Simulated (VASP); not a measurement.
# KCaCl3 (P4/mmm) in VASP: further runs

Runs on KCaCl3. Level: LDA. Tasks: single point.

Everything below comes from runs of VASP 6.6.1. Logs are shortened: lines on timing, memory, paths and dates and some standing lists are left out, and cuts for length are marked.

### 1 The cell of the first run

Symmetry: P4/mmm, No. 123, tetragonal system. The conventional cell has a = 5.178 Å, b = 5.178 Å, c = 5.825 Å, α = 90.00°, β = 90.00°, γ = 90.00°. Within 4.8 Å of K (site symmetry 4/mmm) lie 12 Cl at 3.66 to 3.90 Å and 8 Ca at 4.68 Å. Ca (site symmetry 4/mmm) has 6 Cl at 2.59 to 2.91 Å within 3.4 Å. Within 3.4 Å of Cl (site symmetry mmm) lie 2 Ca at 2.59 Å. Cl (site symmetry 4/mmm) has 2 Ca at 2.91 Å and 4 K at 3.66 Å and 8 Cl at 3.90 Å within 3.9 Å.

### 2 Single point, LDA (strain -0.040 along x and y, +0.080 along z)

INCAR reads:

```
  PREC = Accurate
  ENCUT = 520
  EDIFF = 1E-6
  ISMEAR = 0
  SIGMA = 0.05
  LREAL = False
  LASPH = True
  NELM = 60
  ALGO = Normal
  ISIF = 2
  LWAVE = False
  LCHARG = True
  GGA = CA
  LELF = True
  LVHAR = True
  NBANDS = 28
```

KPOINTS reads:

```
regular mesh
0
Gamma
  4 4 4
```

POSCAR reads:

```
KCaCl3
1.0
    5.1777820800      0.0000000000      0.0000000000
    0.0000000000      5.1777820800      0.0000000000
    0.0000000000      0.0000000000      5.8250048400
K Ca Cl
1 1 3
Direct
    0.0000000000      0.0000000000      0.0000000000
    0.5000000000      0.5000000000      0.5000000000
    0.0000000000      0.5000000000      0.5000000000
    0.5000000000      0.0000000000      0.5000000000
    0.5000000000      0.5000000000      0.0000000000
```

Potentials or basis: VASP PAW LDA potentials, release 64 (K_sv, Ca_sv, Cl).

Started as:

```sh
cat potpaw_LDA.64/K_sv/POTCAR potpaw_LDA.64/Ca_sv/POTCAR potpaw_LDA.64/Cl/POTCAR > POTCAR
mpirun -np 1 vasp_std > vasp.out
```

OUTCAR:

```text
PREC = Accurate
   ENCUT = 520
   EDIFF = 1E-6
   ISMEAR = 0
   LREAL = False
   LASPH = True
   NELM = 60
   ISIF = 2
   GGA = CA

 ion  position               nearest neighbor table
   1  0.000  0.000  0.000-
   2  0.500  0.500  0.500-   3 2.59   4 2.59   4 2.59   3 2.59   5 2.91   5 2.91
   3  0.000  0.500  0.500-   2 2.59   2 2.59
   4  0.500  0.000  0.500-   2 2.59   2 2.59
   5  0.500  0.500  0.000-   2 2.91   2 2.91

  LATTYP: Found a simple tetragonal cell.
 ALAT       =     5.1777820800
 C/A-ratio  =     1.1250000000

  Lattice vectors:

 A1 = (   5.1777820800,   0.0000000000,   0.0000000000)
 A2 = (   0.0000000000,   5.1777820800,   0.0000000000)
 A3 = (   0.0000000000,   0.0000000000,   5.8250048400)

Analysis of symmetry for initial positions (statically):
=====================================================================
 Subroutine PRICEL returns:
 Original cell was already a primitive cell.

 Routine SETGRP: Setting up the symmetry group for a
 simple tetragonal supercell.

 Subroutine GETGRP returns: Found 16 space group operations
 (whereof 16 operations were pure point group operations)
 out of a pool of 16 trial point group operations.

The static configuration has the point symmetry D_4h.

Analysis of symmetry for dynamics (positions and initial velocities):
=====================================================================
 Subroutine PRICEL returns:
 Original cell was already a primitive cell.

 Routine SETGRP: Setting up the symmetry group for a
 simple tetragonal supercell.

 Subroutine GETGRP returns: Found 16 space group operations
 (whereof 16 operations were pure point group operations)
 out of a pool of 16 trial point group operations.

The dynamic configuration has the point symmetry D_4h.

 Subroutine INISYM returns: Found 16 space group operations
 (whereof 16 operations are pure point group operations),
 and found     1 'primitive' translations

----------------------------------------------------------------------------------------

                                     Primitive cell

  volume of cell :     156.1650

  direct lattice vectors                    reciprocal lattice vectors
     5.177782080  0.000000000  0.000000000     0.193132887  0.000000000  0.000000000
     0.000000000  5.177782080  0.000000000     0.000000000  0.193132887  0.000000000
     0.000000000  0.000000000  5.825004840     0.000000000  0.000000000  0.171673677

  length of vectors
[... 83 lines left out ...]
   EDIFFG = 0.1E-04   stopping-criterion for IOM
   NSW    =      0    number of steps for IOM
   IBRION =     -1    ionic relax: 0-MD 1-quasi-New 2-CG
   NFREE  =      0    steps in history (QN), initial steepest desc. (CG)
   ISIF   =      2    stress and relaxation
   ISYM   =      2    0-nonsym 1-usesym 2-fastsym
   POTIM  = 0.5000    time-step for ionic-motion
   TEBEG  =    0.0;   TEEND  =   0.0 temperature during run
   PSTRESS=    0.0 pullay stress
   NELECT =      40.0000    total number of electrons
   NUPDOWN=      -1.0000    fix difference up-down
   EMIN   =  10.00;   EMAX   =-10.00  energy-range for DOS
   EFERMI =   0.00;   METHOD = LEGACY
   ISMEAR =     0;   SIGMA  =   0.05  broadening in eV -4-tet -1-fermi 0-gaus
   EFERMI_NEDOS =   21; number of points for ismear=-14 and -15
   IALGO  =     38    algorithm
   IMIX   =      4    mixing-type and parameters
     AMIX     =   0.40;   BMIX     =  1.00
     AMIX_MAG =   1.60;   BMIX_MAG =  1.00
  volume/ion in A,a.u.               =      31.23       210.77
  Fermi-wavevector in a.u.,A,eV,Ry     =   1.039681  1.964713 14.707043  1.080937
  Thomas-Fermi vector in A             =   2.174223
   LORBIT       =      0    0 simple, 1 ext, 2 COOP (PROOUT), +10 PAW based schemes
   GGA     = CA    functional components
   LHFCALC =     F    Hartree Fock is set to
   AEXX    =    0.0000 exact exchange contribution
   IVDW    =     0    specifies the selected vdW correction
   LEPSILON=     F    determine dielectric tensor
   LRPA    =     F    only Hartree local field effects (RPA)
 non-spin polarized calculation
 Gauss-broadening in eV      SIGMA  =   0.05
  energy-cutoff  :      520.00
  volume of cell :      156.17
 maximum number of plane-waves:      4241
 NGX is ok and might be reduce to    40

 number of electron      40.0000013 magnetization

 Free energy of the ion-electron system (eV)
  ---------------------------------------------------
  ext. energy  EPLUGINS =         0.00000000
  ---------------------------------------------------
  free energy    TOTEN  =       -20.94800643 eV

  energy without entropy =      -20.94800643  energy(sigma->0) =      -20.94800643

 E-fermi :  -0.8570     XC(G=0):  -8.0904

 val. band max:       -1.2082511120   @ k =   0.5000   0.5000   0.5000
 cond. band min:       2.9909081168   @ k =   0.0000   0.0000   0.0000
 fundamental gap:      4.1991592288
 Fermi energy:        -0.8570295958

 k-point     1 :       0.0000    0.0000    0.0000
  band No.  band energies     occupation
      1     -38.8831      2.00000
      2     -29.2896      2.00000
      3     -20.2832      2.00000
      4     -20.2832      2.00000
      5     -20.2298      2.00000
      6     -14.2077      2.00000
[... 547 lines left out ...]
     27       6.3245      0.00000
     28       7.3141      0.00000

------------------------ aborting loop because EDIFF is reached ----------------------------------------

  FORCE on cell =-STRESS in cart. coord.  units (eV):
  Direction    XX          YY          ZZ          XY          YZ          ZX
  --------------------------------------------------------------------------------------
  -------------------------------------------------------------------------------------
  Total       -0.4297834     -0.4297834     -4.4738749      0.0000000      0.0000000      0.0000000
  in kB       -4.4093684     -4.4093684    -45.8997791      0.0000000      0.0000000      0.0000000
  external PRESSURE =     -18.2395053 kB  Pullay stress =       0.0000000 kB

 VOLUME and BASIS-vectors are now :
 -----------------------------------------------------------------------------
  energy-cutoff  :      520.00
  volume of cell :      156.17
      direct lattice vectors                 reciprocal lattice vectors
     5.177782080  0.000000000  0.000000000     0.193132887  0.000000000  0.000000000
     0.000000000  5.177782080  0.000000000     0.000000000  0.193132887  0.000000000
     0.000000000  0.000000000  5.825004840     0.000000000  0.000000000  0.171673677

 POSITION                                       TOTAL-FORCE (eV/Angst)
 -----------------------------------------------------------------------------------
      0.00000      0.00000      0.00000         0.000000      0.000000      0.000000
      2.58889      2.58889      2.91250         0.000000      0.000000      0.000000
      0.00000      2.58889      2.91250         0.000000      0.000000      0.000000
      2.58889      0.00000      2.91250         0.000000      0.000000      0.000000
      2.58889      2.58889      0.00000         0.000000      0.000000      0.000000
 -----------------------------------------------------------------------------------
    total drift:                                0.000000      0.000000     -0.000000

  FREE ENERGIE OF THE ION-ELECTRON SYSTEM (eV)
  ---------------------------------------------------
  free  energy   TOTEN  =       -20.9480064271 eV

  energy  without entropy=      -20.9480064271  energy(sigma->0) =      -20.94800643
```

stdout:

```text
POSCAR found type information on POSCAR K CaCl
 POSCAR found :  3 types and       5 ions
 scaLAPACK will be used
 LDA part: xc-table for (Slater(with rela. corr.)+CA(PZ))
 , standard interpolation
 POSCAR, INCAR and KPOINTS ok, starting setup
 FFT: planning ... GRIDC
 FFT: planning ... GRID_SOFT
 FFT: planning ... GRID
 WAVECAR not read
 entering main loop
```

Wall time 60 s (1 thread of Intel Xeon 8481C, shared host); peak memory 0.26 GiB.

What came out:

```yaml
Free_energy: -20.9480 eV
Pressure: -1.8 GPa
Band_gap_on_the_k_mesh: 4.20 eV (least direct gap 4.58 eV)
```

Stress tensor (GPa, compression positive):
```
-0.44  0.00  0.00
 0.00 -0.44  0.00
 0.00  0.00 -4.59
```

Caveat: the cell differs from its parent crystal (strain -0.040 along x and y, +0.080 along z).

(Part 1 of 2 ends here.)
